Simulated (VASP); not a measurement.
Wanted: the native input for a VASP 6.6.1 run.

```
Task                   : single point
Functional             : r2SCAN
Potentials or basis    : VASP PAW PBE potentials, release 64 (Mg, O)
Cutoff                 : 660 eV
k mesh                 : 4 × 4 × 4
Occupations            : gaussian, width 0.01 eV
Spin                   : no spin polarisation
Dipole correction      : no
Further INCAR settings : ALGO = Normal; EDIFF = 1e-06; NBANDS = 11
```

MgO (Periclase):

```
Mg O
1.0
     0.00000    2.10217    2.10217
     2.10217    0.00000    2.10217
     2.10217    2.10217    0.00000
Mg O
1 1
Direct
  0.00000 0.00000 0.00000
  0.50000 0.50000 0.50000
```

The input as run:

POSCAR

```
MgO
1.0
    0.0000000000      2.1021680256      2.1021680256
    2.1021680256      0.0000000000      2.1021680256
    2.1021680256      2.1021680256      0.0000000000
Mg O
1 1
Direct
    0.0000000000      0.0000000000      0.0000000000
    0.5000000000      0.5000000000      0.5000000000
```

INCAR.step1

```
  PREC = Accurate
  ENCUT = 660
  ISMEAR = 0
  SIGMA = 0.01
  LREAL = F
  LASPH = T
  NELM = 120
  NBANDS = 11
  GGA = PE
  ALGO = Normal
  EDIFF = 1E-5
  LWAVE = T
  LCHARG = F
  GGA_COMPAT = F
```

INCAR.step2

```
  PREC = Accurate
  ENCUT = 660
  EDIFF = 1E-6
  ISMEAR = 0
  SIGMA = 0.01
  LREAL = F
  LASPH = T
  NELM = 120
  ALGO = Normal
  ISIF = 2
  LWAVE = F
  LCHARG = T
  METAGGA = R2SCAN
  LMIXTAU = T
  LELF = T
  LVHAR = T
  NBANDS = 11
  ISTART = 1
  GGA_COMPAT = F
```

KPOINTS

```
regular mesh
0
Gamma
  4 4 4
```

Potentials or basis: VASP PAW PBE potentials, release 64 (Mg, O).

Launch:

```console
$ cat potpaw_PBE.64/Mg/POTCAR potpaw_PBE.64/O/POTCAR > POTCAR
$ cp INCAR.step1 INCAR
$ mpirun -np 1 vasp_std > vasp.out
$ cp INCAR.step2 INCAR
$ mpirun -np 1 vasp_std > vasp.out
```

It gave:

```yaml
Pressure: -1.4 GPa
Band_gap_on_the_k_mesh: 5.66 eV, direct
```

Caveat: the k points lie up to 0.65 Å⁻¹ apart; the PAW data sets were made with another functional, which shifts forces and pressure a little.

Run time: 66 s on 1 thread of Intel Xeon 8259CL, with other jobs on the host, peak memory 0.16 GiB.
